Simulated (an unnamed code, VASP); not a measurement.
Cs in VASP and in the unnamed code

The input INCAR:

```
PREC = Accurate
ENCUT = 520
EDIFF = 1E-6
ISMEAR = -1
SIGMA = 0.6
LREAL = F
LASPH = T
NELM = 80
ALGO = Normal
ISIF = 2
LWAVE = F
LCHARG = F
NBANDS = 10
```

Contents of KPOINTS:

```
Automatic mesh
0
Gamma
  8 8 8
```

File POSCAR:

```
Cs
1.0
   -2.8840810378      2.8840810378      2.8840810378
    2.8840810378     -2.8840810378      2.8840810378
    2.8840810378      2.8840810378     -2.8840810378
Cs
1
Direct
    0.0000000000      0.0000000000      0.0000000000
```

Input for the unnamed code:

```yaml
crystal:
  lattice:
    - [-2.8840810378, 2.8840810378, 2.8840810378]
    - [2.8840810378, -2.8840810378, 2.8840810378]
    - [2.8840810378, 2.8840810378, -2.8840810378]
  atoms:
    - { symbol: Cs, position: [0.0, 0.0, 0.0] }
hamiltonian:
  xc: lda
  pseudopotentials:
    kind: paw
    paw:
      Cs: "pseudopotentials/Cs.paw"
basis:
  ecutwfc: 420
  fft_grid_basis: typed
kpoints:
  mp_grid: { grid: [8, 8, 8], shift: [0, 0, 0] }
magnetization:
  spin_polarized: false
scf:
  occupations: { method: fermi_dirac, width: 0.6 }
  lower_state_search: "off"
output:
  stress: true
  write_density: true
  write_potential: true
  elf: true
  volumetric_format: npy
```

Alike in both runs: task single point; functional LDA; k mesh 8 × 8 × 8; occupations fermi-dirac, width 0.6 eV; no spin polarisation.

```csv
,VASP,unnamed code
version,VASP 6.6.1,unnamed code
potentials or method,"VASP PAW LDA potentials, release 64 (Cs_sv), cutoff 520 eV","plane waves (420 eV) with PAW, scalar-relativistic"
valence electrons in the cell,9,9
```

|  | VASP | unnamed code | unnamed code less VASP |
| --- | --- | --- | --- |
| pressure (GPa) | 0.1 | 0.1 | +0.01 |

LDA's correlation is that of Perdew and Zunger in VASP and of Perdew and Wang (1992) in the unnamed code.

Neither program's run includes spin-orbit coupling.

Time and hardware:

- unnamed code: 1.3 s of wall time on 2 threads of an Arm Neoverse V2, started by `dft run input.yaml --threads 2 --pin off --max-ram 5120MiB --backend cpu --events-out ev --progress --plain --runs-dir out`.

Each time is that of a single run on a host shared with other jobs, which can slow it. A time includes anything else that the run computed. The unnamed code was a development build.
